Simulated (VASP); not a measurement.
Input of a VASP 6.6.1 run:

INCAR

```
SYSTEM = GaSb
PREC = Accurate
ENCUT = 400
EDIFF = 1E-6
ISMEAR = -1
SIGMA = 0.05
LREAL = .FALSE.
LASPH = .TRUE.
NELM = 120
ALGO = Normal
ISIF = 2
LWAVE = .FALSE.
LCHARG = .FALSE.
GGA = PS
NBANDS = 26
GGA_COMPAT = .FALSE.
```

Contents of KPOINTS:

```
Automatic mesh
0
G
  6 6 4
  0 0 0
```

POSCAR

```
GaSb
1.0
    3.0566970000      3.0566970000      0.0000000000
   -3.0566970000      3.0566970000      0.0000000000
    0.0000000000      0.0000000000      6.0983918760
Ga Sb
2 2
Direct
    0.0000000000      0.0000000000      0.0000000000
    0.5000000000      0.5000000000      0.5000000000
    0.5000000000      0.0000000000      0.2500000000
    0.0000000000      0.5000000000      0.7500000000
```

Potentials or basis: VASP PAW PBE potentials, release 64 (Ga_d, Sb).

Launch:

```console
$ cat potpaw_PBE.64/Ga_d/POTCAR potpaw_PBE.64/Sb/POTCAR > POTCAR
$ mpirun -np 1 vasp_std > vasp.out
```

(1) What does it give for the pressure?

(2) Estimate the band gap on the k mesh.

Answers

(1) 0.0 GPa.

(2) 0.02 eV.

Caveat: semilocal functionals underestimate gaps, and a narrow one can read as zero; the PAW data sets were made with another functional, which shifts forces and pressure a little; spin-orbit coupling is left out, which moves the levels of the heavy elements.

Time and hardware: the PBEsol single point behind this (4 atoms in its input) needed 35 s (wall time) on one MPI rank of Intel Xeon 8481C. The host was shared with other jobs, which can slow a run.
